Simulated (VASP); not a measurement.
# PbO2 in VASP: single point with r2SCAN

Aim: the single point of PbO2 with r2SCAN.

Program: VASP 6.6.1. These are calculated values, not measurements. Logs are shortened: lines on timing, memory, paths and dates and some standing lists are left out, and cuts for length are marked.

## Step 1: The cell of the first run

The cell holds a slab with vacuum, 3 atoms: a = 3.369 Å, b = 3.369 Å, c = 28.789 Å, α = 90.00°, β = 90.00°, γ = 120.00°.

## Step 2: Single point, r2SCAN

The input, POSCAR:

```
PbO2
1.0
    3.3690074052      0.0000000000      0.0000000000
   -1.6845037026      2.9176459984      0.0000000000
    0.0000000000      0.0000000000     28.7887581544
Pb O
1 2
Direct
    0.0000000000      0.0000000000      0.3126220295
    0.3333333333      0.6666666667      0.3487509885
    0.6666666667      0.3333333333      0.2764930704
```

The input, INCAR.step1:

```
ALGO     = Normal         # electronic algorithm
DIPOL    = 0.5 0.5 0.313
EDIFF    = 1E-5           # SCF threshold, eV
ENCUT    = 1100           # plane-wave cutoff, eV
GGA      = PE             # functional
GGA_COMPAT= False        
IDIPOL   = 3            
ISMEAR   = 0              # smearing method
LASPH    = True           # aspherical terms in the spheres
LCHARG   = False          # write CHGCAR
LDIPOL   = True         
LREAL    = False          # projectors in reciprocal space
LWAVE    = True           # write WAVECAR
NBANDS   = 20             # bands
NELM     = 120            # most SCF steps
NELMDL   = -8           
PREC     = Accurate       # precision mode
SIGMA    = 0.01           # smearing width, eV
```

The input, INCAR.step2:

```
ALGO     = Normal         # electronic algorithm
DIPOL    = 0.5 0.5 0.313
EDIFF    = 1E-6           # SCF threshold, eV
ENCUT    = 1100           # plane-wave cutoff, eV
GGA_COMPAT= False        
IDIPOL   = 3            
ISIF     = 2              # what is computed and relaxed
ISMEAR   = 0              # smearing method
ISTART   = 1            
LASPH    = True           # aspherical terms in the spheres
LCHARG   = False          # write CHGCAR
LDIPOL   = True         
LMIXTAU  = True         
LREAL    = False          # projectors in reciprocal space
LWAVE    = False          # write WAVECAR
METAGGA  = R2SCAN         # meta-GGA
NBANDS   = 20             # bands
NELM     = 120            # most SCF steps
PREC     = Accurate       # precision mode
SIGMA    = 0.01           # smearing width, eV
```

The input, KPOINTS:

```
k-points
0
Gamma
  12 12 1
```

Potentials or basis: VASP PAW PBE potentials, release 64 (Pb_d, O_h).

Launch:

```bash
> cat potpaw_PBE.64/Pb_d/POTCAR potpaw_PBE.64/O_h/POTCAR > POTCAR
> cp INCAR.step1 INCAR
> mpirun -np 1 vasp_std > vasp.out
> cp INCAR.step2 INCAR
> mpirun -np 1 vasp_std > vasp.out
```

OUTCAR:

```text
EDIFF = 1E-6
   ENCUT = 1100
   ISIF = 2
   ISMEAR = 0
   ISTART = 1
   LASPH = True
   LREAL = False
   METAGGA = R2SCAN
   NELM = 120
   PREC = Accurate

 ion  position               nearest neighbor table
   1  0.000  0.000  0.313-   2 2.21   2 2.21   2 2.21   3 2.21   3 2.21   3 2.21
   2  0.333  0.667  0.349-   1 2.21   1 2.21   1 2.21
   3  0.667  0.333  0.276-   1 2.21   1 2.21   1 2.21

  LATTYP: Found a hexagonal cell.
 ALAT       =     3.3690074052
 C/A-ratio  =     8.5451750892

  Lattice vectors:

 A1 = (   3.3690074052,   0.0000000000,   0.0000000000)
 A2 = (  -1.6845037026,   2.9176459984,   0.0000000000)
 A3 = (   0.0000000000,   0.0000000000,  28.7887581544)

Analysis of symmetry for initial positions (statically):
=====================================================================
 Subroutine PRICEL returns:
 Original cell was already a primitive cell.

 Routine SETGRP: Setting up the symmetry group for a
 hexagonal supercell.

 Subroutine GETGRP returns: Found 12 space group operations
 (whereof  6 operations were pure point group operations)
 out of a pool of 24 trial point group operations.

The static configuration has the point symmetry C_3v.
 The point group associated with its full space group is D_3d.

Analysis of symmetry for dynamics (positions and initial velocities):
=====================================================================
 Subroutine PRICEL returns:
 Original cell was already a primitive cell.

 Routine SETGRP: Setting up the symmetry group for a
 hexagonal supercell.

 Subroutine GETGRP returns: Found 12 space group operations
 (whereof  6 operations were pure point group operations)
 out of a pool of 24 trial point group operations.

The dynamic configuration has the point symmetry C_3v.
 The point group associated with its full space group is D_3d.

 Subroutine INISYM returns: Found 12 space group operations
 (whereof  6 operations are pure point group operations),
 and found     1 'primitive' translations

----------------------------------------------------------------------------------------

                                     Primitive cell

  volume of cell :     282.9811

  direct lattice vectors                    reciprocal lattice vectors
     3.369007405  0.000000000  0.000000000     0.296823331  0.171371030  0.000000000
    -1.684503703  2.917645998  0.000000000     0.000000000  0.342742060  0.000000000
     0.000000000  0.000000000 28.788758154     0.000000000  0.000000000  0.034735781

  length of vectors
     3.369007405  3.369007405 28.788758154     0.342742060  0.342742060  0.034735781

  position of ions in fractional coordinates (direct lattice)
     0.000000000  0.000000000  0.312622029
     0.333333333  0.666666667  0.348750989
     0.666666667  0.333333333  0.276493070

  ion indices of the primitive-cell ions
   primitive index   ion index
                 1           1
                 2           2
                 3           3

----------------------------------------------------------------------------------------

 KPOINTS: k-points

Automatic generation of k-mesh.
 Grid dimensions read from file:
 generate k-points for:   12   12    1

 Generating k-lattice:

  Cartesian coordinates                     Fractional coordinates (reciprocal lattice)
     0.024735278  0.014280919  0.000000000     0.083333333 -0.000000000  0.000000000
     0.000000000  0.028561838  0.000000000     0.000000000  0.083333333  0.000000000
     0.000000000  0.000000000  0.034735781     0.000000000  0.000000000  1.000000000

  Length of vectors
     0.028561838  0.028561838  0.034735781

  Shift w.r.t. Gamma in fractional coordinates (k-lattice)
     0.000000000  0.000000000  0.000000000

 Subroutine IBZKPT returns following result:
 ===========================================

 Found     19 irreducible k-points:

 Following reciprocal coordinates:
            Coordinates               Weight
  0.000000  0.000000  0.000000      1.000000
  0.083333  0.000000  0.000000      6.000000
  0.166667  0.000000  0.000000      6.000000
  0.250000  0.000000  0.000000      6.000000
  0.333333 -0.000000  0.000000      6.000000
  0.416667  0.000000  0.000000      6.000000
[... 11 lines left out ...]
  0.333333  0.250000  0.000000     12.000000
  0.333333  0.333333  0.000000      2.000000
   k-points           NKPTS =     19   k-points in BZ     NKDIM =     19   number of bands    NBANDS=     20
   number of dos      NEDOS =    301   number of ions     NIONS =      3
   total plane-waves  NPLWV = 414720
   dimension x,y,z NGX =    36 NGY =   36 NGZ =  320
   dimension x,y,z NGXF=    72 NGYF=   72 NGZF=  640
   ions per type =               1   2
   NGX,Y,Z   is equivalent  to a cutoff of  17.76, 17.76, 18.48 a.u.
   NGXF,Y,Z  is equivalent  to a cutoff of  35.53, 35.53, 36.96 a.u.
 SYSTEM =  unknown system
   PREC   = accura    normal or accurate (medium, high low for compatibility)
   ISTART =      1    job   : 0-new  1-cont  2-samecut
   ICHARG =      0    charge: 1-file 2-atom 10-const
   ISPIN  =      1    spin polarized calculation?
   LNONCOLLINEAR =      F non collinear calculations
   LSORBIT =      F    spin-orbit coupling
   LASPH  =      T    aspherical Exc in radial PAW
   ENCUT  = 1100.0 eV  80.85 Ry    8.99 a.u.   9.11  9.11 77.85*2*pi/ulx,y,z
   NELM   =    120;   NELMIN=  2; NELMDL=  0     # of ELM steps
   EDIFF  = 0.1E-05   stopping-criterion for ELM
   LREAL  =      F    real-space projection
   EDIFFG = 0.1E-04   stopping-criterion for IOM
   NSW    =      0    number of steps for IOM
   IBRION =     -1    ionic relax: 0-MD 1-quasi-New 2-CG
   NFREE  =      0    steps in history (QN), initial steepest desc. (CG)
   ISIF   =      2    stress and relaxation
   ISYM   =      2    0-nonsym 1-usesym 2-fastsym
   POTIM  = 0.5000    time-step for ionic-motion
   TEBEG  =    0.0;   TEEND  =   0.0 temperature during run
   PSTRESS=    0.0 pullay stress
   NELECT =      26.0000    total number of electrons
   NUPDOWN=      -1.0000    fix difference up-down
   EMIN   =  10.00;   EMAX   =-10.00  energy-range for DOS
   EFERMI =   0.00;   METHOD = LEGACY
   ISMEAR =     0;   SIGMA  =   0.01  broadening in eV -4-tet -1-fermi 0-gaus
   EFERMI_NEDOS =   21; number of points for ismear=-14 and -15
   IALGO  =     38    algorithm
   IMIX   =      4    mixing-type and parameters
     AMIX     =   0.40;   BMIX     =  1.00
     AMIX_MAG =   1.60;   BMIX_MAG =  1.00
  volume/ion in A,a.u.               =      94.33       636.55
  Fermi-wavevector in a.u.,A,eV,Ry     =   0.738720  1.395979  7.424807  0.545708
  Thomas-Fermi vector in A             =   1.832711
   LORBIT       =      0    0 simple, 1 ext, 2 COOP (PROOUT), +10 PAW based schemes
   METAGGA = R2SCAN    functional components
   LHFCALC =     F    Hartree Fock is set to
   AEXX    =    0.0000 exact exchange contribution
   IVDW    =     0    specifies the selected vdW correction
   LEPSILON=     F    determine dielectric tensor
   LRPA    =     F    only Hartree local field effects (RPA)
 non-spin polarized calculation
 Gauss-broadening in eV      SIGMA  =   0.01
  energy-cutoff  :     1100.00
  volume of cell :      282.98
 maximum number of plane-waves:     23529
   NGX = 19   NGY = 19   NGZ =155

 dipolmoment           0.000000      0.000000      0.000000 electrons x Angstroem

 number of electron      26.0000003 magnetization

 dipolmoment           0.000000      0.000000     -0.000000 electrons x Angstroem

 Free energy of the ion-electron system (eV)
  ---------------------------------------------------
  ext. energy  EPLUGINS =         0.00000000
  ---------------------------------------------------
  free energy    TOTEN  =       -70.65997862 eV

  energy without entropy =      -70.65997862  energy(sigma->0) =      -70.65997862

 E-fermi :  -6.5185     XC(G=0):  -1.9189

 val. band max:       -6.6085732238   @ k =   0.4167   0.1667   0.0000
 cond. band min:      -4.8881435735   @ k =   0.0000   0.0000   0.0000
 fundamental gap:      1.7204296503
 Fermi energy:        -6.5185429253

 k-point     1 :       0.0000    0.0000    0.0000
  band No.  band energies     occupation
      1     -25.4300      2.00000
      2     -23.5690      2.00000
      3     -22.1984      2.00000
      4     -22.1984      2.00000
      5     -21.8543      2.00000
      6     -21.8009      2.00000
[... 12 lines left out ...]
     19       2.4853      0.00000
     20       2.8696      0.00000

 k-point     2 :       0.0833    0.0000    0.0000
  band No.  band energies     occupation
      1     -25.3621      2.00000
      2     -23.7753      2.00000
      3     -22.1736      2.00000
      4     -22.0110      2.00000
      5     -21.8484      2.00000
      6     -21.8030      2.00000
[... 12 lines left out ...]
     19       2.6105      0.00000
     20       2.9554      0.00000

 k-point     3 :       0.1667    0.0000    0.0000
  band No.  band energies     occupation
      1     -25.1782      2.00000
      2     -24.1490      2.00000
      3     -22.1098      2.00000
      4     -21.9275      2.00000
      5     -21.8284      2.00000
      6     -21.8032      2.00000
[... 12 lines left out ...]
     19       2.9859      0.00000
     20       3.1314      0.00000

 k-point     4 :       0.2500    0.0000    0.0000
  band No.  band energies     occupation
      1     -24.9784      2.00000
      2     -24.4216      2.00000
      3     -22.0421      2.00000
      4     -21.9617      2.00000
      5     -21.7977      2.00000
      6     -21.7810      2.00000
[... 314 lines left out ...]
 k-point    18 :       0.3333    0.2500    0.0000
  band No.  band energies     occupation
      1     -24.9134      2.00000
      2     -24.5676      2.00000
      3     -21.9405      2.00000
      4     -21.8445      2.00000
      5     -21.7583      2.00000
      6     -21.0514      2.00000
[... 12 lines left out ...]
     19       6.0485      0.00000
     20       6.4836      0.00000

 k-point    19 :       0.3333    0.3333    0.0000
  band No.  band energies     occupation
      1     -24.7556      2.00000
      2     -24.7555      2.00000
      3     -21.8767      2.00000
      4     -21.8767      2.00000
      5     -21.7791      2.00000
      6     -20.6306      2.00000
[... 12 lines left out ...]
     19       6.4284      0.00000
     20       6.4491      0.00000

------------------------ aborting loop because EDIFF is reached ----------------------------------------

 vacuum level on the upper side and lower side of the slab       (xc-potential included)         0.006         0.007

  FORCE on cell =-STRESS in cart. coord.  units (eV):
  Direction    XX          YY          ZZ          XY          YZ          ZX
  --------------------------------------------------------------------------------------
  -------------------------------------------------------------------------------------
  Total        0.2552176      0.2552176      0.1322553      0.0000000     -0.0000000      0.0000000
  in kB        1.4449862      1.4449862      0.7488004      0.0000000     -0.0000000      0.0000000
  external PRESSURE =       1.2129243 kB  Pullay stress =       0.0000000 kB

 VOLUME and BASIS-vectors are now :
 -----------------------------------------------------------------------------
  energy-cutoff  :     1100.00
  volume of cell :      282.98
      direct lattice vectors                 reciprocal lattice vectors
     3.369007405  0.000000000  0.000000000     0.296823331  0.171371030  0.000000000
    -1.684503703  2.917645998  0.000000000     0.000000000  0.342742060  0.000000000
     0.000000000  0.000000000 28.788758154     0.000000000  0.000000000  0.034735781

 POSITION                                       TOTAL-FORCE (eV/Angst)
 -----------------------------------------------------------------------------------
      0.00000      0.00000      9.00000        -0.000000      0.000000     -0.000000
     -0.00000      1.94510     10.04011         0.000000     -0.000000      0.077195
      1.68450      0.97255      7.95989        -0.000000      0.000000     -0.077195
 -----------------------------------------------------------------------------------
    total drift:                                0.000001      0.000002     -0.000039

  FREE ENERGIE OF THE ION-ELECTRON SYSTEM (eV)
  ---------------------------------------------------
  free  energy   TOTEN  =       -70.6599786241 eV

  energy  without entropy=      -70.6599786241  energy(sigma->0) =      -70.65997862

 vacuum level on the upper side and lower side of the slab         1.857         1.853
```

Wall time 36 min (1 thread of AMD EPYC 7R13 (Zen 3), shared host); peak memory 1.1 GiB.

Results:

* Free energy: -70.6600 eV
* Largest force: 0.077 eV/Å
* Band gap on the k mesh: 1.72 eV (least direct gap 2.00 eV)

Forces in eV/Å, atoms in the order of the input:
```
Pb   0.000  0.000  0.000
O    0.000  0.000  0.077
O    0.000  0.000 -0.077
```

Caveat: the PAW data sets were made with another functional, which shifts forces and pressure a little; spin-orbit coupling is left out, which moves the levels of the heavy elements.
